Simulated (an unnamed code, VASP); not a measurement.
## Two plane-wave programs on Sr2BrNO2

```
Sr N Br O
1.0
     1.97970    3.42894    0.00000
    -1.97970    3.42894    0.00000
    -1.97970    1.14298    9.35222
Sr N Br O
2 1 1 2
Direct
  0.74670 0.50660 0.24010
  0.25330 0.49340 0.75990
  0.50000 0.00000 0.50000
  0.00000 0.00000 0.00000
  0.43600 0.12800 0.30800
  0.56400 0.87200 0.69200
```

Alike in both runs: task single point; functional r2SCAN; k mesh 8 × 8 × 8; occupations fermi-dirac, width 0.0115 eV; no spin polarisation.

|  | VASP | unnamed code |
| --- | --- | --- |
| version | VASP 6.6.1 | unnamed code |
| potentials or method | VASP PAW PBE potentials, release 64 (Sr_sv, N, Br, O) | PAW plane waves |
| plane-wave cutoff (eV) | 520 | 500 |
| valence electrons in the cell | 44 | 44 |

VASP gave:

```
pressure (GPa)                                                : 1.4
traceless stress, the component that is largest in VASP (GPa) : -3.14
rms of the force components (eV/Å)                            : 0.233
```

Which values does the unnamed code return?

Pressure (GPa): 1.1; traceless stress, the component that is largest in VASP (GPa): -2.94; rms of the force components (eV/Å): 0.245.

VASP's potentials were made for PBE, not for r2SCAN. Atom by atom the forces differ by 0.016 eV/Å (rms over components). The functional is the same, so the differences come from potentials, cutoffs and numerics. The unnamed code's warnings: structure snapped to symmetry.
